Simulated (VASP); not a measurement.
# P in VASP: a series of runs

The runs below take P through single point, with PBEsol.

Program: VASP 6.6.1. These are calculated values, not measurements. Logs are shortened: lines on timing, memory, paths and dates and some standing lists are left out, and cuts for length are marked.

### Step 1. The cell of the first run

The cell holds a slab with vacuum, 4 atoms: a = 3.416 Å, b = 36.270 Å, c = 4.082 Å, α = 90.00°, β = 90.00°, γ = 90.00°.

### Step 2. Single point, PBEsol (strain +0.040 along x and y, -0.080 along z)

INCAR

```
SYSTEM = P
  PREC = Accurate
  ENCUT = 520
  EDIFF = 1E-6
  ISMEAR = 0
  SIGMA = 0.05
  LREAL = .False.
  LASPH = .True.
  NELM = 100
  ALGO = Normal
  ISIF = 2
  LWAVE = .False.
  LCHARG = .False.
  GGA = PS
  NBANDS = 18
```

KPOINTS

```
Automatic mesh
0
Gamma
  8 1 6
  0 0 0
```

POSCAR

```
P
1.0
    3.4157418011      0.0000000000      0.0000000000
    0.0000000000     36.2697370064      0.0000000000
    0.0000000000      0.0000000000      4.0819573385
P
4
Direct
    0.0000000000      0.9696876239      0.5826201324
    0.0000000000      0.0303123761      0.4173798676
    0.5000000000      0.0303123761      0.0826201324
    0.5000000000      0.9696876239      0.9173798676
```

Potentials or basis: VASP PAW PBE potentials, release 64 (P).

Run with:

```
$ cat potpaw_PBE.64/P/POTCAR > POTCAR
$ mpirun -np 1 vasp_std > vasp.out
```

OUTCAR:

```text
SYSTEM = P
   PREC = Accurate
   ENCUT = 520
   EDIFF = 1E-6
   ISMEAR = 0
   LREAL = .False.
   LASPH = .True.
   NELM = 100
   ISIF = 2
   GGA = PS

 ion  position               nearest neighbor table
   1  0.000  0.970  0.583-   4 2.19   4 2.19   2 2.30
   2  0.000  0.030  0.417-   3 2.19   3 2.19   1 2.30
   3  0.500  0.030  0.083-   2 2.19   2 2.19   4 2.30
   4  0.500  0.970  0.917-   1 2.19   1 2.19   3 2.30

  LATTYP: Found a simple orthorhombic cell.
 ALAT       =     3.4157418011
 B/A-ratio  =     1.1950427100
 C/A-ratio  =    10.6184071040

  Lattice vectors:

 A1 = (  -3.4157418011,   0.0000000000,   0.0000000000)
 A2 = (   0.0000000000,   0.0000000000,   4.0819573385)
 A3 = (   0.0000000000,  36.2697370064,   0.0000000000)

Analysis of symmetry for initial positions (statically):
=====================================================================
 Subroutine PRICEL returns:
 Original cell was already a primitive cell.

 Routine SETGRP: Setting up the symmetry group for a
 simple orthorhombic supercell.

 Subroutine GETGRP returns: Found  8 space group operations
 (whereof  4 operations were pure point group operations)
 out of a pool of  8 trial point group operations.

The static configuration has the point symmetry C_2h.
 The point group associated with its full space group is D_2h.

Analysis of symmetry for dynamics (positions and initial velocities):
=====================================================================
 Subroutine PRICEL returns:
 Original cell was already a primitive cell.

 Routine SETGRP: Setting up the symmetry group for a
 simple orthorhombic supercell.

 Subroutine GETGRP returns: Found  8 space group operations
 (whereof  4 operations were pure point group operations)
 out of a pool of  8 trial point group operations.

The dynamic configuration has the point symmetry C_2h.
 The point group associated with its full space group is D_2h.

 Subroutine INISYM returns: Found  8 space group operations
 (whereof  4 operations are pure point group operations),
 and found     1 'primitive' translations

----------------------------------------------------------------------------------------

                                     Primitive cell

  volume of cell :     505.7058

  direct lattice vectors                    reciprocal lattice vectors
     3.415741801  0.000000000  0.000000000     0.292762175  0.000000000  0.000000000
     0.000000000 36.269737006  0.000000000     0.000000000  0.027571195  0.000000000
     0.000000000  0.000000000  4.081957338     0.000000000  0.000000000  0.244980512

  length of vectors
     3.415741801 36.269737006  4.081957338     0.292762175  0.027571195  0.244980512

  position of ions in fractional coordinates (direct lattice)
     0.000000000  0.969687624  0.582620132
     0.000000000  0.030312376  0.417379868
     0.500000000  0.030312376  0.082620132
     0.500000000  0.969687624  0.917379868

  ion indices of the primitive-cell ions
   primitive index   ion index
                 1           1
                 2           2
                 3           3
                 4           4

----------------------------------------------------------------------------------------

 KPOINTS: Automatic mesh

Automatic generation of k-mesh.
 Grid dimensions read from file:
 generate k-points for:    8    1    6

 Generating k-lattice:

  Cartesian coordinates                     Fractional coordinates (reciprocal lattice)
     0.036595272  0.000000000  0.000000000     0.125000000  0.000000000  0.000000000
     0.000000000  0.027571195  0.000000000     0.000000000  1.000000000  0.000000000
     0.000000000  0.000000000  0.040830085     0.000000000  0.000000000  0.166666667

  Length of vectors
     0.036595272  0.027571195  0.040830085

  Shift w.r.t. Gamma in fractional coordinates (k-lattice)
     0.000000000  0.000000000  0.000000000

 Subroutine IBZKPT returns following result:
 ===========================================

 Found     20 irreducible k-points:

 Following reciprocal coordinates:
            Coordinates               Weight
  0.000000  0.000000  0.000000      1.000000
  0.125000  0.000000  0.000000      2.000000
  0.250000  0.000000  0.000000      2.000000
  0.375000  0.000000  0.000000      2.000000
  0.500000  0.000000  0.000000      1.000000
  0.000000  0.000000  0.166667      2.000000
[... 12 lines left out ...]
  0.375000  0.000000  0.500000      2.000000
  0.500000  0.000000  0.500000      1.000000
   k-points           NKPTS =     20   k-points in BZ     NKDIM =     20   number of bands    NBANDS=     18
   number of dos      NEDOS =    301   number of ions     NIONS =      4
   total plane-waves  NPLWV = 226800
   dimension x,y,z NGX =    28 NGY =  270 NGZ =   30
   dimension x,y,z NGXF=    56 NGYF=  540 NGZF=   60
   ions per type =               4
   NGX,Y,Z   is equivalent  to a cutoff of  13.63, 12.38, 12.22 a.u.
   NGXF,Y,Z  is equivalent  to a cutoff of  27.26, 24.75, 24.44 a.u.
 SYSTEM =  P
   PREC   = accura    normal or accurate (medium, high low for compatibility)
   ISTART =      0    job   : 0-new  1-cont  2-samecut
   ICHARG =      2    charge: 1-file 2-atom 10-const
   ISPIN  =      1    spin polarized calculation?
   LNONCOLLINEAR =      F non collinear calculations
   LSORBIT =      F    spin-orbit coupling
   LASPH  =      T    aspherical Exc in radial PAW
   ENCUT  =  520.0 eV  38.22 Ry    6.18 a.u.   6.35 67.44  7.59*2*pi/ulx,y,z
   NELM   =    100;   NELMIN=  2; NELMDL= -5     # of ELM steps
   EDIFF  = 0.1E-05   stopping-criterion for ELM
   LREAL  =      F    real-space projection
   EDIFFG = 0.1E-04   stopping-criterion for IOM
   NSW    =      0    number of steps for IOM
   IBRION =     -1    ionic relax: 0-MD 1-quasi-New 2-CG
   NFREE  =      0    steps in history (QN), initial steepest desc. (CG)
   ISIF   =      2    stress and relaxation
   ISYM   =      2    0-nonsym 1-usesym 2-fastsym
   POTIM  = 0.5000    time-step for ionic-motion
   TEBEG  =    0.0;   TEEND  =   0.0 temperature during run
   PSTRESS=    0.0 pullay stress
   NELECT =      20.0000    total number of electrons
   NUPDOWN=      -1.0000    fix difference up-down
   EMIN   =  10.00;   EMAX   =-10.00  energy-range for DOS
   EFERMI =   0.00;   METHOD = LEGACY
   ISMEAR =     0;   SIGMA  =   0.05  broadening in eV -4-tet -1-fermi 0-gaus
   EFERMI_NEDOS =   21; number of points for ismear=-14 and -15
   IALGO  =     38    algorithm
   IMIX   =      4    mixing-type and parameters
     AMIX     =   0.40;   BMIX     =  1.00
     AMIX_MAG =   1.60;   BMIX_MAG =  1.00
  volume/ion in A,a.u.               =     126.43       853.17
  Fermi-wavevector in a.u.,A,eV,Ry     =   0.557766  1.054025  4.232815  0.311103
  Thomas-Fermi vector in A             =   1.592502
   LORBIT       =      0    0 simple, 1 ext, 2 COOP (PROOUT), +10 PAW based schemes
   GGA     = PS    functional components
   LHFCALC =     F    Hartree Fock is set to
   AEXX    =    0.0000 exact exchange contribution
   IVDW    =     0    specifies the selected vdW correction
   LEPSILON=     F    determine dielectric tensor
   LRPA    =     F    only Hartree local field effects (RPA)
 non-spin polarized calculation
 Gauss-broadening in eV      SIGMA  =   0.05
  energy-cutoff  :      520.00
  volume of cell :      505.71
 maximum number of plane-waves:     13685
 NGX is ok and might be reduce to    28

 number of electron      20.0000002 magnetization

 Free energy of the ion-electron system (eV)
  ---------------------------------------------------
  ext. energy  EPLUGINS =         0.00000000
  ---------------------------------------------------
  free energy    TOTEN  =       -22.64854298 eV

  energy without entropy =      -22.64709475  energy(sigma->0) =      -22.64781886

 E-fermi :  -2.8487     XC(G=0):  -1.8061

 val. band max:       -2.8534530971   @ k =   0.0000   0.0000   0.3333
 cond. band min:      -2.7236769020   @ k =   0.1250   0.0000   0.0000
 fundamental gap:      0.1297761951
 Fermi energy:        -2.8486739688

 k-point     1 :       0.0000    0.0000    0.0000
  band No.  band energies     occupation
      1     -18.4891      2.00000
      2     -15.9690      2.00000
      3     -11.2875      2.00000
      4      -9.0794      2.00000
      5      -7.6069      2.00000
      6      -7.5888      2.00000
[... 10 lines left out ...]
     17       1.6292      0.00000
     18       1.7999      0.00000

 k-point     2 :       0.1250    0.0000    0.0000
  band No.  band energies     occupation
      1     -18.3116      2.00000
      2     -15.7874      2.00000
      3     -11.6628      2.00000
      4      -8.9316      2.00000
      5      -8.0195      2.00000
      6      -8.0133      2.00000
[... 10 lines left out ...]
     17       1.8308      0.00000
     18       1.9897      0.00000

 k-point     3 :       0.2500    0.0000    0.0000
  band No.  band energies     occupation
      1     -17.7825      2.00000
      2     -15.2448      2.00000
      3     -12.8117      2.00000
      4      -9.7900      2.00000
      5      -8.5092      2.00000
      6      -8.2113      2.00000
[... 10 lines left out ...]
     17       1.8394      0.00000
     18       1.9177      0.00000

 k-point     4 :       0.3750    0.0000    0.0000
  band No.  band energies     occupation
      1     -16.9146      2.00000
      2     -14.3485      2.00000
      3     -14.3115      2.00000
      4     -11.5697      2.00000
      5      -7.9159      2.00000
      6      -7.8672      2.00000
[... 291 lines left out ...]
      4     -11.7816      2.00000
      5      -9.1551      2.00000
      6      -9.1551      2.00000
[... 10 lines left out ...]
     17       2.8851      0.00000
     18       2.8851      0.00000

 k-point    19 :       0.3750    0.0000    0.5000
  band No.  band energies     occupation
      1     -15.6534      2.00000
      2     -15.6534      2.00000
      3     -12.5955      2.00000
      4     -12.5955      2.00000
      5      -9.2423      2.00000
      6      -9.2423      2.00000
[... 10 lines left out ...]
     17       4.4405      0.00000
     18       4.4405      0.00000

 k-point    20 :       0.5000    0.0000    0.5000
  band No.  band energies     occupation
      1     -15.0939      2.00000
      2     -15.0939      2.00000
      3     -13.3160      2.00000
      4     -13.3160      2.00000
      5      -8.3680      2.00000
      6      -8.3680      2.00000
[... 10 lines left out ...]
     17       3.3858      0.00000
     18       3.3858      0.00000

------------------------ aborting loop because EDIFF is reached ----------------------------------------

  FORCE on cell =-STRESS in cart. coord.  units (eV):
  Direction    XX          YY          ZZ          XY          YZ          ZX
  --------------------------------------------------------------------------------------
  -------------------------------------------------------------------------------------
  Total       -0.9626921     -2.0143211      2.4656671      0.0000000      0.0000000      0.0000000
  in kB       -3.0500019     -6.3817734      7.8117282      0.0000000      0.0000000      0.0000000
  external PRESSURE =      -0.5400157 kB  Pullay stress =       0.0000000 kB

 VOLUME and BASIS-vectors are now :
 -----------------------------------------------------------------------------
  energy-cutoff  :      520.00
  volume of cell :      505.71
      direct lattice vectors                 reciprocal lattice vectors
     3.415741801  0.000000000  0.000000000     0.292762175  0.000000000  0.000000000
     0.000000000 36.269737006  0.000000000     0.000000000  0.027571195  0.000000000
     0.000000000  0.000000000  4.081957338     0.000000000  0.000000000  0.244980512

 POSITION                                       TOTAL-FORCE (eV/Angst)
 -----------------------------------------------------------------------------------
      0.00000     35.17032      2.37823         0.000000      0.454677     -0.993250
      0.00000      1.09942      1.70373         0.000000     -0.454677      0.993250
      1.70787      1.09942      0.33725         0.000000     -0.454677     -0.993250
      1.70787     35.17032      3.74471         0.000000      0.454677      0.993250
 -----------------------------------------------------------------------------------
    total drift:                               -0.000000      0.000000      0.000000

  FREE ENERGIE OF THE ION-ELECTRON SYSTEM (eV)
  ---------------------------------------------------
  free  energy   TOTEN  =       -22.6485429771 eV

  energy  without entropy=      -22.6470947512  energy(sigma->0) =      -22.64781886
```

Run time: 4.2 min. Hardware: 1 thread of Intel Xeon Platinum 8488C (Sapphire Rapids), shared host; peak memory 0.53 GiB.

Results:

```
Free energy            : -22.6485 eV
Largest force          : 1.092 eV/Å
Band gap on the k mesh : zero (bands 10 and 11 overlap by 0.04 eV)
```

Forces on the atoms (eV/Å):
```
P    0.000  0.455 -0.993
P    0.000 -0.455  0.993
P    0.000 -0.455 -0.993
P    0.000  0.455  0.993
```

Caveat: the cell differs from its parent crystal (strain +0.040 along x and y, -0.080 along z); there is no dipole correction, which matters where the two faces differ; the PAW data sets were made with another functional, which shifts forces and pressure a little.

### Step 3. Single point, PBEsol (strain +0.080 along x and y, -0.080 along z)

INCAR

```
SYSTEM = P
PREC = Accurate
ENCUT = 520
EDIFF = 1E-7
ISMEAR = 0
SIGMA = 0.05
LREAL = .False.
LASPH = .True.
NELM = 100
ALGO = Normal
ISIF = 2
LWAVE = .False.
LCHARG = .False.
GGA = PS
NBANDS = 18
```

KPOINTS

```
regular mesh
0
Gamma
  8 1 6
  0 0 0
```

POSCAR, as its differences from that of step 2:

```diff
@@ -2,4 +2,4 @@
 1.0
-    3.4157418011      0.0000000000      0.0000000000
-    0.0000000000     36.2697370064      0.0000000000
+    3.5471164857      0.0000000000      0.0000000000
+    0.0000000000     37.6647268912      0.0000000000
     0.0000000000      0.0000000000      4.0819573385
```

Potentials or basis: VASP PAW PBE potentials, release 64 (P).

Run with:

```
$ cat potpaw_PBE.64/P/POTCAR > POTCAR
$ mpirun -np 1 vasp_std > vasp.out
```

It took 4.2 min on 1 thread of Intel Xeon Platinum 8488C (Sapphire Rapids), shared host; peak memory 0.57 GiB.

The run converged. Its results:

| Item | Value |
| --- | --- |
| Free energy | -22.4192 eV |
| Largest force | 1.197 eV/Å |
| Band gap on the k mesh | zero (bands 10 and 11 overlap by 0.04 eV) |

Forces in eV/Å, atoms in the order of the input:
```
P    0.000  0.887 -0.804
P    0.000 -0.887  0.804
P    0.000 -0.887 -0.804
P    0.000  0.887  0.804
```

Levels at points of the mesh, in eV from the Fermi level:
```csv
k point,band 7,band 8,band 9,band 10,band 11,band 12,band 13,band 14
"(0.00, 0.00, 0.00)",-4.27,-3.30,-2.03,-0.13,-0.03,0.27,1.24,3.56
"(0.50, 0.00, 0.00)",-2.60,-2.60,-2.31,-2.31,1.42,1.42,1.84,1.84
"(0.00, 0.00, 0.50)",-3.43,-3.43,-1.09,-1.09,0.86,0.86,2.34,2.34
"(0.50, 0.00, 0.50)",-5.23,-5.23,-1.97,-1.97,1.50,1.50,5.21,5.21
```

Caveat: the cell differs from its parent crystal (strain +0.080 along x and y, -0.080 along z); there is no dipole correction, which matters where the two faces differ; the PAW data sets were made with another functional, which shifts forces and pressure a little.

### Step 4. Single point, PBEsol (strain -0.080 along x and y, -0.080 along z)

INCAR

```
SYSTEM = P
  ALGO = Normal
  EDIFF = 1E-6
  ENCUT = 520
  GGA = PS
  ISIF = 2
  ISMEAR = 0
  LASPH = .True.
  LCHARG = .False.
  LREAL = .False.
  LWAVE = .False.
  NBANDS = 18
  NELM = 100
  PREC = Accurate
  SIGMA = 0.05
```

KPOINTS

```
k-points
0
Gamma
  8 1 6
  0 0 0
```

POSCAR, as its differences from that of step 3:

```diff
@@ -2,4 +2,4 @@
 1.0
-    3.5471164857      0.0000000000      0.0000000000
-    0.0000000000     37.6647268912      0.0000000000
+    3.0216177471      0.0000000000      0.0000000000
+    0.0000000000     32.0847673518      0.0000000000
     0.0000000000      0.0000000000      4.0819573385
```

Run with:

```
$ cat potpaw_PBE.64/P/POTCAR > POTCAR
$ mpirun -np 1 vasp_std > vasp.out
```

Wall time 2.4 min (1 thread of Intel Xeon Platinum 8488C (Sapphire Rapids), shared host); peak memory 0.47 GiB.

The run converged. Its results:

* Free energy: -21.3893 eV
* Largest force: 3.121 eV/Å
* Band gap on the k mesh: 0.23 eV (least direct gap 0.46 eV)

Forces on the atoms (eV/Å):
```
P    0.000 -2.454 -1.927
P    0.000  2.454  1.927
P    0.000  2.454 -1.927
P    0.000 -2.454  1.927
```

Levels at points of the mesh, in eV from the valence-band top:
```csv
k point,band 8,band 9,band 10,band 11,band 12,band 13
"(0.00, 0.00, 0.00)",-2.77,-1.96,-0.35,0.23,1.47,3.33
"(0.50, 0.00, 0.00)",-3.51,-2.65,-2.65,1.19,1.19,1.53
"(0.00, 0.00, 0.50)",-3.06,-1.20,-1.20,2.39,2.39,3.89
"(0.50, 0.00, 0.50)",-5.82,-1.65,-1.65,2.04,2.04,4.88
```

Caveat: the cell differs from its parent crystal (strain -0.080 along x and y, -0.080 along z); there is no dipole correction, which matters where the two faces differ; the PAW data sets were made with another functional, which shifts forces and pressure a little.

### Step 5. Single point, PBEsol (strain -0.080 along x and y, -0.040 along z)

INCAR

```
SYSTEM = P
  ALGO = Normal
  EDIFF = 1E-7
  ENCUT = 520
  GGA = PS
  ISIF = 2
  ISMEAR = 0
  LASPH = .True.
  LCHARG = .True.
  LELF = .True.
  LREAL = .False.
  LVHAR = .True.
  LWAVE = .False.
  NBANDS = 18
  NELM = 100
  PREC = Accurate
  SIGMA = 0.05
```

KPOINTS is that of step 4.

POSCAR, as its differences from that of step 4:

```diff
@@ -4,3 +4,3 @@
     0.0000000000     32.0847673518      0.0000000000
-    0.0000000000      0.0000000000      4.0819573385
+    0.0000000000      0.0000000000      4.2594337445
 P
```

Run with:

```
$ cat potpaw_PBE.64/P/POTCAR > POTCAR
$ mpirun -np 1 vasp_std > vasp.out
```

Run time: 3.1 min. Hardware: 1 thread of Intel Xeon Platinum 8488C (Sapphire Rapids), shared host; peak memory 0.48 GiB.

Results (log left out):

```
Free energy            : -21.8336 eV
Largest force          : 2.460 eV/Å
Band gap on the k mesh : 0.60 eV (least direct gap 0.81 eV)
```

Forces on the atoms (eV/Å):
```
P    0.000 -2.256 -0.982
P    0.000  2.256  0.982
P    0.000  2.256 -0.982
P    0.000 -2.256  0.982
```

Levels at points of the mesh, in eV from the valence-band top:
```csv
k point,band 8,band 9,band 10,band 11,band 12,band 13
"(0.00, 0.00, 0.00)",-2.49,-1.36,-0.20,0.61,1.83,3.72
"(0.50, 0.00, 0.00)",-3.30,-2.38,-2.38,1.10,1.10,1.69
"(0.00, 0.00, 0.50)",-2.47,-1.37,-1.37,2.77,2.77,3.97
"(0.50, 0.00, 0.50)",-5.44,-1.33,-1.33,2.42,2.42,4.17
```

Caveat: the cell differs from its parent crystal (strain -0.080 along x and y, -0.040 along z); there is no dipole correction, which matters where the two faces differ; the PAW data sets were made with another functional, which shifts forces and pressure a little.

### Step 6. Overview

| cell | gap on the mesh (eV) | largest force (eV/Å) |
| --- | --- | --- |
| a = 3.416, b = 36.270, c = 4.082 Å, 4 atoms | none | 1.09 |
| a = 3.547, b = 37.665, c = 4.082 Å, 4 atoms | none | 1.20 |
| a = 3.022, b = 32.085, c = 4.082 Å, 4 atoms | 0.23 | 3.12 |
| a = 3.022, b = 32.085, c = 4.259 Å, 4 atoms | 0.60 | 2.46 |

Alike in all rows: task single point; level PBEsol; potentials or basis VASP PAW PBE potentials, release 64 (P); no spin polarisation; k mesh 8 × 1 × 6; cutoff (eV) 520; smearing gaussian 0.05 eV.

Caveats: there is no dipole correction, which matters where the two faces differ; the PAW data sets were made with another functional, which shifts forces and pressure a little.

Absolute energies hang on the potentials; compare differences alone.

The gap in the log of VASP goes by the Fermi energy; the results here count the filled bands.